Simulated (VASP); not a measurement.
Runs of VASP 6.6.1 on LiH. It takes space group Fm-3m (No. 225, cubic). The conventional cell has a = 4.007 Å, b = 4.007 Å, c = 4.007 Å, α = 90.00°, β = 90.00°, γ = 90.00°. Within 2.7 Å of Li (site symmetry m-3m) lie 6 H at 2.00 Å. H (site symmetry m-3m) has 6 Li at 2.00 Å within 2.7 Å. 

```csv
task,level,potentials or basis,spin,cell,cutoff (eV),smearing,gap on the mesh (eV),pressure (GPa)
single point,PBE,"VASP PAW PBE potentials, release 64 (Li_sv, H)",off,as given,750,gaussian 0.01 eV,2.98,-0.2
single point,r2SCAN,"VASP PAW PBE potentials, release 64 (Li_sv, H)",off,as given,830,gaussian 0.02 eV,(a),-0.1
relaxation of cell and atoms,PBE,"VASP PAW PBE potentials, release 64 (Li_sv, H)",off,relaxed,750,gaussian 0.01 eV,2.98,0.0
single point,LDA,"VASP PAW LDA potentials, release 64 (Li_sv, H)",collinear,as given,750,gaussian 0.02 eV,(b),-2.8
```

Alike in all rows: k mesh 10 × 10 × 10.

Question: Fill in the values left out.

Answer: (a) 3.58; (b) 2.61.

Caveats: the PAW data sets were made with another functional, which shifts forces and pressure a little (at least some runs).

A k mesh can miss the band edges.

Wall times with 2 atoms in the input: PBE single point, 10 s; PBE cell relaxation, 18 s; LDA single point, 40 s; r2SCAN single point, 62 s. They ran on one MPI rank of AMD EPYC 7R13 (Zen 3) or Intel Xeon Platinum 8259CL (Skylake/Cascade Lake). This isn't a like-for-like benchmark. The hosts were shared with other jobs, which can slow a run.
